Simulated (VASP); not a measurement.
# Ga16As11P5 (P1) in VASP: a series of runs, part 2 of 2

VASP 6.6.1.

## (3) Single point, PBEsol

INCAR

```
ALGO = Normal ; EDIFF = 1E-6
ENCUT = 500 ; GGA = PS
GGA_COMPAT = F ; ISIF = 2
ISMEAR = -1 ; ISYM = -1
KPAR = 1 ; LASPH = T
LCHARG = T ; LELF = T
LREAL = Auto ; LVHAR = T
LWAVE = F ; NBANDS = 486
NELM = 120 ; PREC = Accurate
SIGMA = 0.05
```

KPOINTS

```
explicit points
1
Reciprocal
  0.25000000   0.25000000   0.25000000 1
```

POSCAR

```
Ga16As11P5
1.0
   11.8221930000      0.0000000000      0.0000000000
   -0.0000020000     13.6510950000      0.0000000000
    0.0000000000      0.0000000000     12.9830670000
Ga As P
48 33 15
Direct
    0.0016470000      0.1670440000      0.9987760000
    0.9993170000      0.1671220000      0.4986640000
    0.3315930000      0.1662050000      0.0008310000
    0.3354670000      0.1642040000      0.4993530000
    0.1668600000      0.4170420000      0.0010140000
    0.1669140000      0.4166420000      0.5025640000
    0.0012840000      0.6657090000      0.9996600000
    0.0016960000      0.6665430000      0.5016460000
    0.6632440000      0.1654690000      0.9972220000
    0.6655560000      0.1658890000      0.4998710000
    0.4988280000      0.4172540000      0.0019360000
    0.4993420000      0.4170060000      0.5008230000
    0.3306270000      0.6663290000      0.9992160000
    0.3342270000      0.6666740000      0.5012970000
    0.1673820000      0.9186870000      0.0018820000
    0.1667570000      0.9166250000      0.5008920000
    0.8331300000      0.4164220000      0.0011590000
    0.8351840000      0.4148370000      0.5006980000
    0.6667560000      0.6652890000      0.0018850000
    0.6677610000      0.6681740000      0.5011120000
    0.5022360000      0.9183430000      0.9999120000
    0.5039780000      0.9176910000      0.4986410000
    0.8334290000      0.9182010000      0.0006380000
    0.8353130000      0.9155590000      0.5020550000
    0.1662520000      0.0826820000      0.2505000000
    0.1688080000      0.0852760000      0.7478140000
    0.0019650000      0.3347430000      0.2478530000
    0.0008790000      0.3326680000      0.7509200000
    0.4987340000      0.0854020000      0.2498620000
    0.4990180000      0.0824370000      0.7501660000
    0.3349790000      0.3336110000      0.2499550000
    0.3296220000      0.3327210000      0.7518160000
    0.1689660000      0.5829090000      0.2502100000
    0.1675800000      0.5836770000      0.7485500000
    0.9999340000      0.8320070000      0.2496340000
    0.9983670000      0.8338540000      0.7494590000
    0.8323260000      0.0832840000      0.2518940000
    0.8317120000      0.0831620000      0.7485250000
    0.6689030000      0.3346560000      0.2478080000
    0.6616130000      0.3320970000      0.7497030000
    0.5010170000      0.5869310000      0.2498300000
    0.4968270000      0.5838150000      0.7494180000
    0.3316090000      0.8344050000      0.2481300000
    0.3324910000      0.8301920000      0.7487910000
    0.8335950000      0.5836950000      0.2490550000
    0.8325050000      0.5819930000      0.7518680000
    0.6641110000      0.8330220000      0.2517310000
    0.6668090000      0.8341950000      0.7497440000
    0.0013280000      0.1688460000      0.1874930000
    0.9998650000      0.1652120000      0.6896790000
    0.3328370000      0.1674380000      0.1883100000
    0.3321530000      0.1682690000      0.6870070000
    0.1672410000      0.4163960000      0.1836920000
    0.1633640000      0.4168230000      0.6898820000
    0.9982240000      0.6676950000      0.6861940000
    0.6678070000      0.1667450000      0.1905600000
    0.6640350000      0.1640840000      0.6880340000
    0.5024560000      0.4164270000      0.1880030000
    0.4978210000      0.4181650000      0.6879790000
    0.3366390000      0.6649030000      0.6858830000
    0.1641620000      0.9180810000      0.1878570000
    0.8347810000      0.4164520000      0.1880390000
    0.8353780000      0.4149040000      0.6883490000
    0.6697790000      0.6682370000      0.1858630000
    0.4997660000      0.9179740000      0.1850490000
    0.8354120000      0.9166950000      0.1841010000
    0.1667330000      0.0845620000      0.9381040000
    0.0003220000      0.3315610000      0.9380460000
    0.5007030000      0.0835460000      0.9373080000
    0.1688280000      0.5825980000      0.4372630000
    0.1662490000      0.5836810000      0.9388550000
    0.9989400000      0.8327800000      0.4370030000
    0.8355910000      0.0866990000      0.4348870000
    0.8342410000      0.0853240000      0.9396530000
    0.6683000000      0.3343330000      0.4366100000
    0.6680260000      0.3314630000      0.9369950000
    0.5004520000      0.5835070000      0.4342940000
    0.4992980000      0.5837710000      0.9381810000
    0.8334500000      0.5838150000      0.9376370000
    0.6678580000      0.8353600000      0.4369620000
    0.6664510000      0.8313890000      0.9349200000
    0.0014700000      0.6660250000      0.1868770000
    0.3340280000      0.6664640000      0.1858620000
    0.1671300000      0.9165150000      0.6877690000
    0.6657040000      0.6684870000      0.6850850000
    0.5019580000      0.9203820000      0.6852830000
    0.8313570000      0.9167500000      0.6883070000
    0.1668300000      0.0852410000      0.4381990000
    0.0002690000      0.3338250000      0.4357030000
    0.4995790000      0.0824790000      0.4346960000
    0.3302890000      0.3347690000      0.4402050000
    0.3340970000      0.3331950000      0.9378970000
    0.9985470000      0.8329230000      0.9354500000
    0.3333530000      0.8322350000      0.4364200000
    0.3318290000      0.8314710000      0.9372450000
    0.8322390000      0.5826510000      0.4371790000
```

Potentials or basis: VASP PAW PBE potentials, release 64 (Ga_d, As, P).

Started as:

```
$ cat potpaw_PBE.64/Ga_d/POTCAR potpaw_PBE.64/As/POTCAR potpaw_PBE.64/P/POTCAR > POTCAR
$ mpirun -np 4 vasp_std > vasp.out
```

Wall time 12 min (4 MPI ranks of Intel Xeon Platinum 8488C (Sapphire Rapids), shared host); peak memory 0.72 GiB.

It converged, with:

| Property | Result |
| --- | --- |
| Free energy | -446.0735 eV |
| Pressure | 0.3 GPa |
| Largest force | 1.204 eV/Å |
| Band gap on the k mesh | 1.37 eV |

Forces on the atoms (eV/Å):
```
Ga  -0.054 -0.041  0.415
Ga   0.794  0.522 -0.001
Ga   0.300  0.702 -0.130
Ga  -0.133  0.341 -0.560
Ga   0.509 -0.427 -0.648
Ga  -0.209 -0.548 -0.444
Ga  -0.165  0.850  0.481
Ga  -0.603 -0.421 -0.578
Ga   0.535  0.149  0.726
Ga  -0.386 -0.114 -0.251
Ga  -0.187 -0.444 -0.413
Ga  -0.382 -0.291 -0.346
Ga   0.339  0.652  0.545
Ga   0.148  0.551 -0.603
Ga  -0.127 -0.851 -0.703
Ga   0.531  0.318  0.087
Ga   0.137 -0.021 -0.097
Ga   0.485  0.499 -0.358
Ga  -0.010  0.159 -0.335
Ga   0.370 -0.415  0.115
Ga  -0.616 -0.678 -0.443
Ga  -0.982  0.244  0.256
Ga   0.423 -0.460 -0.657
Ga  -0.068  0.532  0.440
Ga  -0.054  0.301  0.757
Ga  -0.199 -0.937  0.187
Ga  -0.018 -0.057  0.836
Ga  -0.253 -0.203  0.208
Ga   0.107 -0.163  0.500
Ga  -0.261 -0.426 -0.110
Ga  -0.185  0.156  0.812
Ga   0.206  0.262  0.567
Ga  -0.085  0.515 -0.463
Ga  -0.217  0.216  0.274
Ga  -0.151 -0.561 -0.174
Ga   0.072  0.631  0.224
Ga   0.369 -0.061 -0.482
Ga   0.035 -0.612  0.285
Ga  -0.080 -0.190  0.371
Ga   0.428  0.077 -0.030
Ga  -0.436 -0.013 -0.480
Ga   1.174  0.219  0.151
Ga   0.090 -0.637  0.456
Ga   0.169  0.985  0.284
Ga   0.623  0.239  0.617
Ga  -0.561  0.388 -0.493
Ga   0.331  0.333 -0.351
Ga  -0.200 -0.031 -0.727
As  -0.192 -0.318 -0.079
As  -0.029  0.137 -0.558
As  -0.056 -0.055 -0.076
As   0.415 -0.143 -0.176
As   0.280  0.145  0.592
As   0.337  0.030 -0.246
As   0.139 -0.157  0.300
As  -0.180  0.049 -0.666
As   0.128  0.292 -0.288
As  -0.203  0.347  0.049
As  -0.151 -0.212 -0.061
As  -0.562  0.217  0.005
As   0.171 -0.255 -0.016
As   0.072  0.212 -0.163
As  -0.465  0.002 -0.064
As  -0.243 -0.067  0.267
As  -0.042 -0.029  0.337
As  -0.347 -0.083  0.623
As   0.022 -0.224 -0.460
As   0.003  0.411 -0.081
As  -0.577 -0.090 -0.203
As  -0.197  0.038  0.039
As  -0.020 -0.217 -0.504
As   0.241 -0.042 -0.009
As  -0.395 -0.676  0.568
As  -0.183 -0.214 -0.488
As  -0.315 -0.162  0.007
As  -0.387  0.315  0.035
As   0.038  0.128  0.457
As  -0.074 -0.025 -0.167
As  -0.043 -0.162  0.098
As   0.143 -0.251  0.086
As   0.089  0.171  0.304
P    0.047 -0.003  0.045
P   -0.045  0.175  0.060
P   -0.020  0.029 -0.015
P    0.038 -0.226  0.367
P   -0.276 -0.578  0.115
P    0.230  0.041 -0.120
P   -0.007 -0.277 -0.069
P    0.169  0.014  0.063
P    0.071  0.060  0.204
P    0.348 -0.347 -0.304
P   -0.163 -0.015  0.071
P    0.180  0.116  0.273
P    0.098  0.242  0.095
P    0.143  0.352 -0.011
P    0.218  0.065  0.043
```

Stress tensor (GPa, compression positive):
```
0.14 0.04 0.12
0.04 0.23 0.02
0.12 0.02 0.40
```

Levels at points of the mesh, in eV from the valence-band top:
```
           k point  band 429  band 430  band 431  band 432  band 433  band 434  band 435  band 436
(0.25, 0.25, 0.25)     -0.49     -0.44     -0.19      0.00      1.37      1.59      1.61      1.69
```

Caveat: the PAW data sets were made with another functional, which shifts forces and pressure a little; a shifted mesh leaves out Γ, where band edges can lie.
